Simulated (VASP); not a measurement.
Crystal: In2PN.

```
N P In
1.0
     3.84183    0.00000    0.00000
    -1.92092    3.32712    0.00000
     0.00000    0.00000    6.37564
N P In
1 1 2
Direct
  0.66667 0.33333 0.00174
  0.33333 0.66667 0.49373
  0.66667 0.33333 0.66123
  0.33333 0.66667 0.09330
```

Base run:

- Program: VASP 6.6.1
- Functional: r2SCAN
- Potentials or basis: VASP PAW PBE potentials, release 64 (N, P, In_d)
- Cutoff: 660 eV
- k mesh: 6 × 6 × 4
- Occupations: fermi-dirac, width 0.02 eV
- Spin: no spin polarisation

Its results: band gap on the k mesh zero (filled and empty bands overlap); pressure 0.1 GPa; largest force 0.068 eV/Å.

Task: The run is repeated on the same cell with these changes: functional from r2SCAN to PBE; cutoff from 660 eV to 600 eV. What comes out?

Result: Band gap on the k mesh zero (bands 18 and 19 overlap by 0.06 eV); pressure 2.6 GPa; largest force 0.084 eV/Å.

Caveats: semilocal functionals underestimate gaps, and a narrow one can read as zero; spin-orbit coupling is left out, which moves the levels of the heavy elements; the PAW data sets were made with another functional, which shifts forces and pressure a little (at least some runs).

Wall time of the runs with 4 atoms in the input: PBE single point, 84 s; r2SCAN single point, 5.9 min. They ran on one MPI rank of Intel Xeon 8481C. Launch command: `mpirun -np 1 vasp_std > vasp.out`. This isn't a like-for-like benchmark. The hosts were shared with other jobs.
